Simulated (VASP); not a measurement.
Set up this calculation in VASP 6.6.1, as the native input.

```yaml
Task: relaxation of cell and atoms
Functional: PBE
Dispersion: D3(BJ)
Potentials_or_basis: VASP PAW PBE potentials, release 64 (Si, C)
Cutoff: 600 eV
k_mesh: 16 × 16 × 16
Occupations: gaussian, width 0.02 eV
Spin: no spin polarisation
Target_pressure: 75 GPa
Dipole_correction: no
Further_INCAR_settings: ALGO = Normal; EDIFF = 1e-07; IBRION = 2; EDIFFG = -0.004; NSW = 70; ISIF = 3
```

The structure of SiC lies in POSCAR:

```
SiC
1.0
    0.0000000000      1.9589738812      1.9589738812
    1.9589738812      0.0000000000      1.9589738812
    1.9589738812      1.9589738812      0.0000000000
Si C
1 1
Direct
    0.0000000000      0.0000000000      0.0000000000
    0.2500000000      0.2500000000      0.2500000000
```

One way to write it, as run:

INCAR

```
SYSTEM = SiC
PREC = Accurate ; ENCUT = 600
EDIFF = 1E-7 ; ISMEAR = 0
SIGMA = 0.02 ; LREAL = .False.
LASPH = .True. ; NELM = 120
ALGO = Normal ; ISIF = 3
LWAVE = .False. ; LCHARG = .False.
GGA = PE ; IVDW = 12
IBRION = 2 ; NSW = 70
EDIFFG = -0.004 ; PSTRESS = 750.0
GGA_COMPAT = .False. ; NELMIN = 4
```

KPOINTS

```
Automatic mesh
0
Gamma
  16 16 16
  0 0 0
```

Potentials or basis: VASP PAW PBE potentials, release 64 (Si, C).

Run with:

```sh
$ cat potpaw_PBE.64/Si/POTCAR potpaw_PBE.64/C/POTCAR > POTCAR
$ mpirun -np 1 vasp_std > vasp.out
```

It gave:

* Relaxed volume: 8.23 Å³/atom
* Relaxed cell: a = 2.855 Å, b = 2.855 Å, c = 2.855 Å, α = 60.00°, β = 60.00°, γ = 60.00°
* Space group after relaxing (to 0.1 Å): F-43m (No. 216)
* Energy change on relaxing (the run minimises the enthalpy): -434.5 meV/atom
* Ionic steps: 16
* Pressure after relaxing: 75.0 GPa
* Band gap on the k mesh: 1.11 eV (least direct gap 4.72 eV)
* Dispersion energy per atom: -0.379 eV

Caveat: the cell is relaxed towards a set pressure, so the run minimises the enthalpy, not the energy.

Run time: 2.2 min on 1 thread of Intel Xeon 8481C, with other jobs on the host, peak memory 0.16 GiB.
